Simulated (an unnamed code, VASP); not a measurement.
# Two plane-wave programs on NbH

```xyz
8
Lattice="6.9337 0.0000 0.0000 0.0000 3.4558 0.0000 0.0000 0.0000 3.4760" Properties=species:S:1:pos:R:3 pbc="T T T"
Nb    0.8669    0.8639    0.8335
Nb    6.0668    2.5918    2.6425
Nb    2.5999    2.5918    2.5715
Nb    4.3338    0.8639    0.9045
H     6.0868    0.8639    1.7503
H     0.8469    2.5918    1.7257
H     4.3138    2.5918    0.0123
H     2.6199    0.8639    3.4637
```

Alike in both runs: functional PBE; k mesh 2 × 6 × 6; occupations gaussian, width 0.1 eV; no spin polarisation.

The unnamed code relaxed the structure, and its values are those at the end. VASP's run is a single point on that final structure, the one shown.

|  | VASP | unnamed code |
| --- | --- | --- |
| version | VASP 6.6.1 | unnamed code |
| potentials or method | VASP PAW PBE potentials, release 64 (Nb_sv, H), cutoff 520 eV | scalar-relativistic, plane waves, PAW |
| valence electrons in the cell | 56 | 56 |

|  | VASP | unnamed code | unnamed code less VASP |
| --- | --- | --- | --- |
| gap on the k mesh at the Fermi level (eV) | none | none | - |
| pressure (GPa) | -0.4 | 0.0 | +0.41 |
| rms of the force components (eV/Å) | 0.013 | 0.013 | +0.0001 |

A gap of «none» marks a metal or a gap that the smearing closes.

The k mesh is coarse, so the values compare programs but aren't converged.

Run times:

- unnamed code: 54 s of wall time on 1 thread of an Intel Xeon Platinum 8375C (Ice Lake), started by `dft run input.yaml --threads 1 --pin off --max-ram 2560MiB --backend cpu --events-out ev --progress --plain --runs-dir out`.

Each run was timed once on a host shared with other jobs, which can slow it. The unnamed code's time covers its whole relaxation, of 11 steps. The unnamed code was a development build.
